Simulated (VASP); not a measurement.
# MgS (I4/mmm) in VASP: notebook, part 2 of 2

VASP 6.6.1. Earlier steps stand in the parts before.

**3. Single point, PBE (strain -0.015 along x and y, +0.030 along z)**

Input file INCAR:

```
SYSTEM = MgS
ALGO = Normal
EDIFF = 1E-6
ENCUT = 600
GGA = PE
GGA_COMPAT = .False.
ISIF = 2
ISMEAR = 0
LASPH = .True.
LCHARG = .True.
LELF = .True.
LREAL = .False.
LVHAR = .True.
LWAVE = .False.
NBANDS = 11
NELM = 120
PREC = Accurate
SIGMA = 0.05
```

Input file KPOINTS:

```
k-points
0
Gamma
  8 8 8
  0 0 0
```

Input file POSCAR:

```
MgS
1.0
    0.0000000000      2.5626252500      2.6796995000
    2.5626252500      0.0000000000      2.6796995000
    2.5626252500      2.5626252500      0.0000000000
Mg S
1 1
Direct
    0.0000000000      0.0000000000      0.0000000000
    0.5000000000      0.5000000000      0.5000000000
```

Potentials or basis: VASP PAW PBE potentials, release 64 (Mg, S).

Run with:

```
cat potpaw_PBE.64/Mg/POTCAR potpaw_PBE.64/S/POTCAR > POTCAR
mpirun -np 1 vasp_std > vasp.out
```

OUTCAR:

```text
SYSTEM = MgS
   EDIFF = 1E-6
   ENCUT = 600
   GGA = PE
   ISIF = 2
   ISMEAR = 0
   LASPH = .True.
   LREAL = .False.
   NELM = 120
   PREC = Accurate

 ion  position               nearest neighbor table
   1  0.000  0.000  0.000-   2 2.56   2 2.56   2 2.56   2 2.56   2 2.68   2 2.68
   2  0.500  0.500  0.500-   1 2.56   1 2.56   1 2.56   1 2.56   1 2.68   1 2.68

  LATTYP: Found a body centered tetragonal cell.
 ALAT       =     3.6240993838
 C/A-ratio  =     1.4788223038

  Lattice vectors:

 A1 = (  -2.5626252500,   0.0000000000,   2.6796995000)
 A2 = (   2.5626252500,   0.0000000000,   2.6796995000)
 A3 = (   0.0000000000,   2.5626252500,  -2.6796995000)

Analysis of symmetry for initial positions (statically):
=====================================================================
 Subroutine PRICEL returns:
 Original cell was already a primitive cell.

 Routine SETGRP: Setting up the symmetry group for a
 body centered tetragonal supercell.

 Subroutine GETGRP returns: Found 16 space group operations
 (whereof 16 operations were pure point group operations)
 out of a pool of 16 trial point group operations.

The static configuration has the point symmetry D_4h.
[... 173 lines left out ...]
      3       3.6664      2.00000
      4       3.8413      2.00000
      5       7.4436      0.00000
      6      11.3857      0.00000
      7      11.8505      0.00000
      8      11.8505      0.00000
      9      13.7602      0.00000
     10      14.3836      0.00000
     11      16.1257      0.00000
[... 309 lines left out ...]
 k-point    24 :       0.3750   -0.0000    0.1250
  band No.  band energies     occupation
      1      -7.9317      2.00000
      2      -0.0640      2.00000
      3       2.8422      2.00000
      4       2.9141      2.00000
      5       8.9607      0.00000
      6      10.4874      0.00000
      7      11.6684      0.00000
      8      12.0204      0.00000
      9      15.0865      0.00000
     10      16.6141      0.00000
     11      16.8110      0.00000

 [... further k-points ...]

------------------------ aborting loop because EDIFF is reached ----------------------------------------

  FORCE on cell =-STRESS in cart. coord.  units (eV):
  Direction    XX          YY          ZZ          XY          YZ          ZX
  --------------------------------------------------------------------------------------
  -------------------------------------------------------------------------------------
  Total        0.6006903      0.6006903     -0.3763405      0.0000000     -0.0000000     -0.0000000
  in kB       27.3448089     27.3448089    -17.1318907      0.0000000     -0.0000000     -0.0000000
  external PRESSURE =      12.5192424 kB  Pullay stress =       0.0000000 kB

 VOLUME and BASIS-vectors are now :
 -----------------------------------------------------------------------------
  energy-cutoff  :      600.00
  volume of cell :       35.20
      direct lattice vectors                 reciprocal lattice vectors
     0.000000000  2.562625250  2.679699500    -0.195112415  0.195112415  0.186588086
     2.562625250  0.000000000  2.679699500     0.195112415 -0.195112415  0.186588086
     2.562625250  2.562625250  0.000000000     0.195112415  0.195112415 -0.186588086

 POSITION                                       TOTAL-FORCE (eV/Angst)
 -----------------------------------------------------------------------------------
      0.00000      0.00000      0.00000        -0.000000     -0.000000      0.000000
      2.56263      2.56263      2.67970         0.000000      0.000000      0.000000
 -----------------------------------------------------------------------------------
    total drift:                               -0.000000     -0.000000      0.000000

  FREE ENERGIE OF THE ION-ELECTRON SYSTEM (eV)
  ---------------------------------------------------
  free  energy   TOTEN  =        -8.4872828447 eV

  energy  without entropy=       -8.4872828447  energy(sigma->0) =       -8.48728284
```

OSZICAR:

```text
N       E                     dE             d eps       ncg     rms          rms(c)
DAV:   1     0.260061599995E+02    0.26006E+02   -0.39801E+03  1314   0.678E+02
DAV:   2    -0.721089216446E+01   -0.33217E+02   -0.31251E+02  1619   0.108E+02
DAV:   3    -0.888543254610E+01   -0.16745E+01   -0.16711E+01  1624   0.259E+01
DAV:   4    -0.889564816544E+01   -0.10216E-01   -0.10215E-01  1580   0.239E+00
DAV:   5    -0.889573774159E+01   -0.89576E-04   -0.89576E-04  1574   0.222E-01    0.443E+00
DAV:   6    -0.852788451348E+01    0.36785E+00   -0.79318E-01  1495   0.351E+00    0.346E+00
DAV:   7    -0.848747126442E+01    0.40413E-01   -0.22232E-01  1534   0.204E+00    0.229E+00
DAV:   8    -0.848759468552E+01   -0.12342E-03   -0.15146E-02  1457   0.747E-01    0.102E+00
DAV:   9    -0.848727159920E+01    0.32309E-03   -0.87851E-04  1520   0.170E-01    0.353E-01
DAV:  10    -0.848728641536E+01   -0.14816E-04   -0.25120E-04  1518   0.730E-02    0.447E-02
DAV:  11    -0.848728287755E+01    0.35378E-05   -0.21186E-05  1544   0.204E-02    0.185E-02
DAV:  12    -0.848728284473E+01    0.32819E-07   -0.84983E-07  1093   0.579E-03
   1 F= -.84872828E+01 E0= -.84872828E+01  d E =-.561356E-11
```

stdout:

```text
POSCAR found type information on POSCAR MgS
 POSCAR found :  2 types and       2 ions
 scaLAPACK will be used
 LDA part: xc-table for (Slater+PW92), standard interpolation
 POSCAR, INCAR and KPOINTS ok, starting setup
 FFT: planning ... GRIDC
 FFT: planning ... GRID_SOFT
 FFT: planning ... GRID
 WAVECAR not read
 entering main loop
```

Run time: 23 s. Hardware: 1 thread of Intel Xeon Platinum 8375C at 2.90GHz (Ice Lake), shared host; peak memory 0.18 GiB.

Results:

| Quantity | Value |
| --- | --- |
| Free energy | -8.4873 eV |
| Pressure | 1.3 GPa |
| Band gap on the k mesh | 2.60 eV (least direct gap 3.60 eV) |

Levels at points of the mesh, in eV from the valence-band top:
```csv
k point,band 1,band 2,band 3,band 4,band 5,band 6,band 7,band 8,band 9
"(0.00, 0.00, 0.00)",-12.79,-0.17,-0.17,0.00,3.60,7.54,8.01,8.01,9.92
"(0.50, 0.00, 0.00)",-11.48,-4.95,-0.77,-0.64,4.41,6.61,7.04,10.02,12.04
"(0.50, 0.50, 0.00)",-11.23,-4.34,-1.66,-1.66,2.85,4.39,11.58,12.65,13.48
"(0.50, 0.00, 0.50)",-11.05,-4.29,-2.05,-1.67,2.60,4.24,12.04,12.57,12.70
```

Caveat: the cell differs from its parent crystal (strain -0.015 along x and y, +0.030 along z). A k mesh can miss the band edges.

**4. Single point, PBE (strain +0.000 along x and y, -0.015 along z)**

Input file INCAR:

```
ALGO = Normal
EDIFF = 1E-6
ENCUT = 600
GGA = PE
GGA_COMPAT = False
ISIF = 2
ISMEAR = 0
LASPH = True
LCHARG = False
LREAL = False
LWAVE = False
NBANDS = 11
NELM = 120
PREC = Accurate
SIGMA = 0.05
```

Input file KPOINTS:

```
k-points
0
Gamma
  8 8 8
```

Input file POSCAR:

```
MgS
1.0
    0.0000000000      2.6016500000      2.5626252500
    2.6016500000      0.0000000000      2.5626252500
    2.6016500000      2.6016500000      0.0000000000
Mg S
1 1
Direct
    0.0000000000      0.0000000000      0.0000000000
    0.5000000000      0.5000000000      0.5000000000
```

Run with:

```
cat potpaw_PBE.64/Mg/POTCAR potpaw_PBE.64/S/POTCAR > POTCAR
mpirun -np 1 vasp_std > vasp.out
```

It took 20 s on 1 thread of Intel Xeon Platinum 8375C at 2.90GHz (Ice Lake), shared host; peak memory 0.18 GiB.

Results (log left out):

```yaml
Free_energy: -8.4954 eV
Pressure: 2.1 GPa
Band_gap_on_the_k_mesh: 2.74 eV (least direct gap 3.81 eV)
```

Stress tensor (GPa, compression positive):
```
1.56 0.00 0.00
0.00 1.56 0.00
0.00 0.00 3.32
```

Levels at points of the mesh, in eV from the valence-band top:
| k point | band 2 | band 3 | band 4 | band 5 | band 6 | band 7 |
| --- | --- | --- | --- | --- | --- | --- |
| (0.00, 0.00, 0.00) | -0.07 | 0.00 | 0.00 | 3.81 | 7.87 | 7.87 |
| (0.50, 0.00, 0.00) | -4.93 | -0.65 | -0.61 | 4.54 | 6.82 | 6.99 |
| (0.50, 0.50, 0.00) | -4.28 | -1.78 | -1.78 | 2.74 | 4.29 | 12.24 |
| (0.50, 0.00, 0.50) | -4.30 | -1.78 | -1.65 | 2.82 | 4.35 | 12.08 |

Caveat: the cell differs from its parent crystal (strain +0.000 along x and y, -0.015 along z).

**5. The runs side by side**

| cell | gap on the mesh (eV) | pressure (GPa) |
| --- | --- | --- |
| a = 3.652, b = 3.652, c = 3.624 Å, angles 60.3, 60.3, 59.5°, 2 atoms | 2.77 | 3.4 |
| a = 3.708, b = 3.708, c = 3.624 Å, angles 60.7, 60.7, 58.5°, 2 atoms | 2.60 | 1.3 |
| a = 3.652, b = 3.652, c = 3.679 Å, angles 59.8, 59.8, 60.5°, 2 atoms | 2.74 | 2.1 |

Alike in all rows: task single point; level PBE; potentials or basis VASP PAW PBE potentials, release 64 (Mg, S); no spin polarisation; k mesh 8 × 8 × 8; cutoff (eV) 600; smearing gaussian 0.05 eV.

Caveats: the cell stands under pressure (at least some runs).

Absolute energies hang on the potentials; compare differences alone.
